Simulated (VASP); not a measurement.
# Cr (Im-3m) in VASP: single point with PBEsol

Aim: the single point of Cr with PBEsol.

Program: VASP 6.6.1. These are calculated values, not measurements. Logs are shortened: lines on timing, memory, paths and dates and some standing lists are left out, and cuts for length are marked.

### Step 1. The cell of the first run

It takes space group Im-3m (No. 229, cubic). Conventional cell: a = 2.626 Å, b = 2.626 Å, c = 2.626 Å, α = 90.00°, β = 90.00°, γ = 90.00°. Cr (site symmetry m-3m) has 14 Cr at 2.27 to 2.63 Å within 3.0 Å.

### Step 2. Single point, PBEsol

INCAR

```
SYSTEM = Cr
PREC     = Accurate       ! precision mode
ENCUT    = 520            ! plane-wave cutoff, eV
EDIFF    = 1E-6           ! SCF threshold, eV
ISMEAR   = 0              ! smearing method
SIGMA    = 0.1            ! smearing width, eV
LREAL    = .FALSE.        ! projectors in reciprocal space
LASPH    = .TRUE.         ! aspherical terms in the spheres
NELM     = 100            ! most SCF steps
ALGO     = Fast           ! electronic algorithm
ISIF     = 2              ! what is computed and relaxed
LWAVE    = .FALSE.        ! write WAVECAR
LCHARG   = .FALSE.        ! write CHGCAR
GGA      = PS             ! functional
NBANDS   = 19             ! bands
```

KPOINTS

```
Automatic mesh
0
G
  38 38 38
  0 0 0
```

POSCAR

```
Cr
1.0
    2.6257100762      0.0000000000      0.0000000000
    0.0000000000      2.6257100762      0.0000000000
    0.0000000000      0.0000000000      2.6257100762
Cr
2
Direct
    0.0000000000      0.0000000000      0.0000000000
    0.5000000000      0.5000000000      0.5000000000
```

Potentials or basis: VASP PAW PBE potentials, release 64 (Cr_pv).

Run with:

```bash
$ cat potpaw_PBE.64/Cr_pv/POTCAR > POTCAR
$ mpirun -np 1 vasp_std > vasp.out
```

OUTCAR:

```text
SYSTEM = Cr
   PREC = Accurate
   ENCUT = 520
   EDIFF = 1E-6
   ISMEAR = 0
   LREAL = .FALSE.
   LASPH = .TRUE.
   NELM = 100
   ISIF = 2
   GGA = PS

 ion  position               nearest neighbor table
   1  0.000  0.000  0.000-   2 2.27   2 2.27   2 2.27   2 2.27   2 2.27   2 2.27   2 2.27   2 2.27

   2  0.500  0.500  0.500-   1 2.27   1 2.27   1 2.27   1 2.27   1 2.27   1 2.27   1 2.27   1 2.27

  LATTYP: Found a simple cubic cell.
 ALAT       =     2.6257100762

  Lattice vectors:

 A1 = (   2.6257100762,   0.0000000000,   0.0000000000)
 A2 = (   0.0000000000,   2.6257100762,   0.0000000000)
 A3 = (   0.0000000000,   0.0000000000,   2.6257100762)

Analysis of symmetry for initial positions (statically):
=====================================================================
 Subroutine PRICEL returns following result:

  LATTYP: Found a body centered cubic cell.
 ALAT       =     2.6257100762

  Lattice vectors:

 A1 = (   1.3128550381,   1.3128550381,  -1.3128550381)
 A2 = (  -1.3128550381,   1.3128550381,   1.3128550381)
 A3 = (   1.3128550381,  -1.3128550381,   1.3128550381)

   2 primitive cells build up your supercell.

 Routine SETGRP: Setting up the symmetry group for a
 simple cubic supercell.

 Subroutine GETGRP returns: Found 48 space group operations
 (whereof 48 operations were pure point group operations)
 out of a pool of 48 trial point group operations.

The static configuration has the point symmetry O_h .

Analysis of symmetry for dynamics (positions and initial velocities):
=====================================================================
 Subroutine PRICEL returns following result:

  LATTYP: Found a body centered cubic cell.
 ALAT       =     2.6257100762

  Lattice vectors:

 A1 = (   1.3128550381,   1.3128550381,  -1.3128550381)
 A2 = (  -1.3128550381,   1.3128550381,   1.3128550381)
 A3 = (   1.3128550381,  -1.3128550381,   1.3128550381)

   2 primitive cells build up your supercell.

 Routine SETGRP: Setting up the symmetry group for a
 simple cubic supercell.

 Subroutine GETGRP returns: Found 48 space group operations
 (whereof 48 operations were pure point group operations)
 out of a pool of 48 trial point group operations.

The dynamic configuration has the point symmetry O_h .

 Subroutine INISYM returns: Found 48 space group operations
 (whereof 48 operations are pure point group operations),
 and found     2 'primitive' translations

----------------------------------------------------------------------------------------

                                     Primitive cell

  volume of cell :       9.0513

  direct lattice vectors                    reciprocal lattice vectors
     1.312855038  1.312855038 -1.312855038     0.380849359  0.380849359  0.000000000
    -1.312855038  1.312855038  1.312855038     0.000000000  0.380849359  0.380849359
     1.312855038 -1.312855038  1.312855038     0.380849359  0.000000000  0.380849359

  length of vectors
     2.273931629  2.273931629  2.273931629     0.538602329  0.538602329  0.538602329

  position of ions in fractional coordinates (direct lattice)
     0.000000000  0.000000000  0.000000000

  ion indices of the primitive-cell ions
   primitive index   ion index
                 1           1

----------------------------------------------------------------------------------------

 KPOINTS: Automatic mesh

Automatic generation of k-mesh.
 Grid dimensions read from file:
 generate k-points for:   38   38   38

 Generating k-lattice:

  Cartesian coordinates                     Fractional coordinates (reciprocal lattice)
     0.010022352  0.000000000  0.000000000     0.026315789  0.000000000  0.000000000
     0.000000000  0.010022352  0.000000000     0.000000000  0.026315789  0.000000000
     0.000000000  0.000000000  0.010022352     0.000000000  0.000000000  0.026315789

  Length of vectors
     0.010022352  0.010022352  0.010022352

  Shift w.r.t. Gamma in fractional coordinates (k-lattice)
     0.000000000  0.000000000  0.000000000

 Subroutine IBZKPT returns following result:
 ===========================================

 Found   1540 irreducible k-points:

 Following reciprocal coordinates:
            Coordinates               Weight
  0.000000  0.000000  0.000000      1.000000
  0.026316  0.000000  0.000000      6.000000
  0.052632  0.000000  0.000000      6.000000
  0.078947  0.000000  0.000000      6.000000
  0.105263  0.000000  0.000000      6.000000
  0.131579  0.000000  0.000000      6.000000
[... 16 lines left out ...]
  0.078947  0.026316  0.000000     24.000000
  0.105263  0.026316  0.000000     24.000000
 [... further k-points ...]
   k-points           NKPTS =   1540   k-points in BZ     NKDIM =   1540   number of bands    NBANDS=     19
   number of dos      NEDOS =    301   number of ions     NIONS =      2
   total plane-waves  NPLWV =   8000
   dimension x,y,z NGX =    20 NGY =   20 NGZ =   20
   dimension x,y,z NGXF=    40 NGYF=   40 NGZF=   40
   ions per type =               2
   NGX,Y,Z   is equivalent  to a cutoff of  12.66, 12.66, 12.66 a.u.
   NGXF,Y,Z  is equivalent  to a cutoff of  25.33, 25.33, 25.33 a.u.
 SYSTEM =  Cr
   PREC   = accura    normal or accurate (medium, high low for compatibility)
   ISTART =      0    job   : 0-new  1-cont  2-samecut
   ICHARG =      2    charge: 1-file 2-atom 10-const
   ISPIN  =      1    spin polarized calculation?
   LNONCOLLINEAR =      F non collinear calculations
   LSORBIT =      F    spin-orbit coupling
   LASPH  =      T    aspherical Exc in radial PAW
   ENCUT  =  520.0 eV  38.22 Ry    6.18 a.u.   4.88  4.88  4.88*2*pi/ulx,y,z
   NELM   =    100;   NELMIN=  2; NELMDL= -5     # of ELM steps
   EDIFF  = 0.1E-05   stopping-criterion for ELM
   LREAL  =      F    real-space projection
   EDIFFG = 0.1E-04   stopping-criterion for IOM
   NSW    =      0    number of steps for IOM
   IBRION =     -1    ionic relax: 0-MD 1-quasi-New 2-CG
   NFREE  =      0    steps in history (QN), initial steepest desc. (CG)
   ISIF   =      2    stress and relaxation
   ISYM   =      2    0-nonsym 1-usesym 2-fastsym
   POTIM  = 0.5000    time-step for ionic-motion
   TEBEG  =    0.0;   TEEND  =   0.0 temperature during run
   PSTRESS=    0.0 pullay stress
   NELECT =      24.0000    total number of electrons
   NUPDOWN=      -1.0000    fix difference up-down
   EMIN   =  10.00;   EMAX   =-10.00  energy-range for DOS
   EFERMI =   0.00;   METHOD = LEGACY
   ISMEAR =     0;   SIGMA  =   0.10  broadening in eV -4-tet -1-fermi 0-gaus
   EFERMI_NEDOS =   21; number of points for ismear=-14 and -15
   IALGO  =     68    algorithm
   IMIX   =      4    mixing-type and parameters
     AMIX     =   0.40;   BMIX     =  1.00
     AMIX_MAG =   1.60;   BMIX_MAG =  1.00
  volume/ion in A,a.u.               =       9.05        61.08
  Fermi-wavevector in a.u.,A,eV,Ry     =   1.798450  3.398579 44.007010  3.234424
  Thomas-Fermi vector in A             =   2.859586
   LORBIT       =      0    0 simple, 1 ext, 2 COOP (PROOUT), +10 PAW based schemes
   GGA     = PS    functional components
   LHFCALC =     F    Hartree Fock is set to
   AEXX    =    0.0000 exact exchange contribution
   IVDW    =     0    specifies the selected vdW correction
   LEPSILON=     F    determine dielectric tensor
   LRPA    =     F    only Hartree local field effects (RPA)
 non-spin polarized calculation
 RMM-DIIS sequential band-by-band and
 Gauss-broadening in eV      SIGMA  =   0.10
  energy-cutoff  :      520.00
  volume of cell :       18.10
 maximum number of plane-waves:       500
 NGX is ok and might be reduce to    20
   NGX =  9   NGY =  9   NGZ =  9

 number of electron      24.0000024 magnetization

 Free energy of the ion-electron system (eV)
  ---------------------------------------------------
  ext. energy  EPLUGINS =         0.00000000
  ---------------------------------------------------
  free energy    TOTEN  =       -19.50996389 eV

  energy without entropy =      -19.50425513  energy(sigma->0) =      -19.50710951

 E-fermi :  14.7578     XC(G=0): -15.3273

 val. band max:       14.7564387587   @ k =   0.4211   0.0789   0.0263
 cond. band min:      14.7581253559   @ k =   0.4474   0.4474   0.1579
 fundamental gap:      0.0016865973
 Fermi energy:        14.7577525927

 k-point     1 :       0.0000    0.0000    0.0000
  band No.  band energies     occupation
      1     -28.7447      2.00000
      2     -28.7447      2.00000
      3     -28.7447      2.00000
      4     -27.4552      2.00000
      5     -27.4552      2.00000
      6     -27.4552      2.00000
[... 11 lines left out ...]
     18      21.9942      0.00000
     19      21.9945      0.00000

 k-point     2 :       0.0263    0.0000    0.0000
  band No.  band energies     occupation
      1     -28.7453      2.00000
      2     -28.7424      2.00000
      3     -28.7424      2.00000
      4     -27.4604      2.00000
      5     -27.4573      2.00000
      6     -27.4573      2.00000
[... 11 lines left out ...]
     18      21.9942      0.00000
     19      21.9944      0.00000

 k-point     3 :       0.0526    0.0000    0.0000
  band No.  band energies     occupation
      1     -28.7470      2.00000
      2     -28.7354      2.00000
      3     -28.7354      2.00000
      4     -27.4760      2.00000
      5     -27.4635      2.00000
      6     -27.4635      2.00000
[... 11 lines left out ...]
     18      21.9942      0.00000
     19      27.4976      0.00000

 k-point     4 :       0.0789    0.0000    0.0000
  band No.  band energies     occupation
      1     -28.7497      2.00000
      2     -28.7240      2.00000
      3     -28.7240      2.00000
      4     -27.5016      2.00000
      5     -27.4737      2.00000
      6     -27.4737      2.00000
[... 407 lines left out ...]
     18      21.9942      0.00000
     19      21.9944      0.00000

 k-point    23 :       0.0789    0.0263    0.0000
  band No.  band energies     occupation
      1     -28.7582      2.00000
      2     -28.7217      2.00000
      3     -28.7138      2.00000
      4     -27.5157      2.00000
      5     -27.4757      2.00000
      6     -27.4668      2.00000
[... 11 lines left out ...]
     18      21.9942      0.00000
     19      21.9945      0.00000

 k-point    24 :       0.1053    0.0263    0.0000
  band No.  band energies     occupation
      1     -28.7626      2.00000
      2     -28.7058      2.00000
      3     -28.6969      2.00000
      4     -27.5518      2.00000
      5     -27.4900      2.00000
      6     -27.4799      2.00000
[... 11 lines left out ...]
     18      21.9942      0.00000
     19      21.9950      0.00000

 [... further k-points ...]

------------------------ aborting loop because EDIFF is reached ----------------------------------------

  FORCE on cell =-STRESS in cart. coord.  units (eV):
  Direction    XX          YY          ZZ          XY          YZ          ZX
  --------------------------------------------------------------------------------------
  -------------------------------------------------------------------------------------
  Total       10.1898977     10.1898977     10.1898977      0.0000000      0.0000000      0.0000000
  in kB      901.8620097    901.8620097    901.8620097      0.0000000      0.0000000      0.0000000
  external PRESSURE =     901.8620097 kB  Pullay stress =       0.0000000 kB

 VOLUME and BASIS-vectors are now :
 -----------------------------------------------------------------------------
  energy-cutoff  :      520.00
  volume of cell :       18.10
      direct lattice vectors                 reciprocal lattice vectors
     2.625710076  0.000000000  0.000000000     0.380849359  0.000000000  0.000000000
     0.000000000  2.625710076  0.000000000     0.000000000  0.380849359  0.000000000
     0.000000000  0.000000000  2.625710076     0.000000000  0.000000000  0.380849359

 POSITION                                       TOTAL-FORCE (eV/Angst)
 -----------------------------------------------------------------------------------
      0.00000      0.00000      0.00000        -0.000000     -0.000000     -0.000000
      1.31286      1.31286      1.31286         0.000000      0.000000      0.000000
 -----------------------------------------------------------------------------------
    total drift:                               -0.000000      0.000000      0.000000

  FREE ENERGIE OF THE ION-ELECTRON SYSTEM (eV)
  ---------------------------------------------------
  free  energy   TOTEN  =       -19.5099638925 eV

  energy  without entropy=      -19.5042551320  energy(sigma->0) =      -19.50710951
```

Run time: 2.8 min. Hardware: 1 thread of Intel Xeon 6975P-C (Granite Rapids), shared host; peak memory 0.49 GiB.

What came out:

- Free energy: -19.5100 eV
- Pressure: 90.2 GPa
- Band gap on the k mesh: zero (band 12 reaches 16.30 eV, above the bottom of band 13 at 14.09 eV)

Caveat: the PAW data sets were made with another functional, which shifts forces and pressure a little; the run has no spin polarisation. Spin polarisation is off, so any magnetic state and its effect on volume and gap are missing.
